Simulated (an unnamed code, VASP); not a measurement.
## Ga3F2: VASP beside the unnamed code

```
Ga F
1.0
     3.01345    0.00000    0.00000
    -1.50673    2.60973    0.00000
     0.00000    0.00000    9.87404
Ga F
3 2
Direct
  0.00000 0.00000 0.00000
  0.33333 0.66667 0.62614
  0.66667 0.33333 0.37386
  0.33333 0.66667 0.19894
  0.66667 0.33333 0.80106
```

Alike in both runs: functional PBE; k mesh 6 × 6 × 4; occupations gaussian, width 0.1 eV; no spin polarisation.

The unnamed code relaxed the structure, and its values are those at the end. VASP's run is a single point on that final structure, the one shown.

```csv
,VASP,unnamed code
version,VASP 6.6.1,unnamed code
potentials or method,"VASP PAW PBE potentials, release 64 (Ga_d, F)","scalar-relativistic, plane waves, PAW"
plane-wave cutoff (eV),520,420
valence electrons in the cell,53,53
```

The unnamed code gave:

| Item | Value |
| --- | --- |
| gap on the k mesh at the Fermi level (eV) | none |
| pressure (GPa) | 0.1 |
| rms of the force components (eV/Å) | 0.003 |

Problem. What did VASP give for the same quantities?

Solution. gap on the k mesh at the Fermi level (eV): none; pressure (GPa): 0.1; rms of the force components (eV/Å): 0.005.

A gap of «none» marks a metal or a gap that the smearing closes.

The k mesh is coarse, so the values compare programs but aren't converged.

Run times:

- unnamed code: 78 s of wall time on 1 thread of an Intel Xeon 6975P-C (Granite Rapids), started by `dft run input.yaml --threads 1 --pin off --max-ram 2560MiB --backend cpu --events-out ev --progress --plain --runs-dir out`.

Each time is that of a single run on a shared host, so it is rough. The unnamed code's time covers its whole relaxation, of 31 steps. The unnamed code was a development build. These times show the scale of the cost.
